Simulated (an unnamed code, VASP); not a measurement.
**Zn3S2O in VASP and in the unnamed code**

```
Zn S O
1.0
     3.67074    0.00000    0.00000
    -1.83537    3.17896    0.00000
     0.00000    0.00000    8.95898
Zn S O
3 2 1
Cartesian
  0.0000 0.0000 0.2319
  1.8354 1.0597 2.7298
  0.0000 2.1193 5.9616
  0.0000 2.1193 3.6306
  0.0000 0.0000 6.8565
  1.8354 1.0597 0.7473
```

Alike in both runs: functional PBE; k mesh 12 × 12 × 4; no spin polarisation.

The unnamed code relaxed the structure, and its values are those at the end. VASP's run is a single point on that final structure, the one shown.

|  | VASP | unnamed code |
| --- | --- | --- |
| version | VASP 6.6.1 | unnamed code |
| potentials or method | VASP PAW PBE potentials, release 64 (Zn, S, O) | scalar-relativistic, plane waves, PAW |
| plane-wave cutoff (eV) | 600 | 420 |
| occupations | gaussian, width 0.01 eV | fixed |
| valence electrons in the cell | 54 | 54 |

The unnamed code gave:

```
gap on the k mesh at the Fermi level (eV) : 0.41
least direct gap on the mesh (eV)         : 0.41
pressure (GPa)                            : 0.0
rms of the force components (eV/Å)        : 0.000
```

Question: What did VASP give for the same quantities?

Answer: gap on the k mesh at the Fermi level (eV): 0.40; least direct gap on the mesh (eV): 0.40; pressure (GPa): 0.2; rms of the force components (eV/Å): 0.016.

Cost of the runs:

- unnamed code: 192 s of wall time on 1 thread of an Intel Xeon at 2.5 GHz (Skylake/Cascade Lake), started by `dft run input.yaml --threads 1 --pin off --max-ram 2560MiB --backend cpu --events-out ev --progress --plain --runs-dir out`.

Each run was timed once on a host shared with other jobs, which can slow it. The unnamed code's time covers its whole relaxation, of 4 steps. The unnamed code was a development build. These times show the scale of the cost.
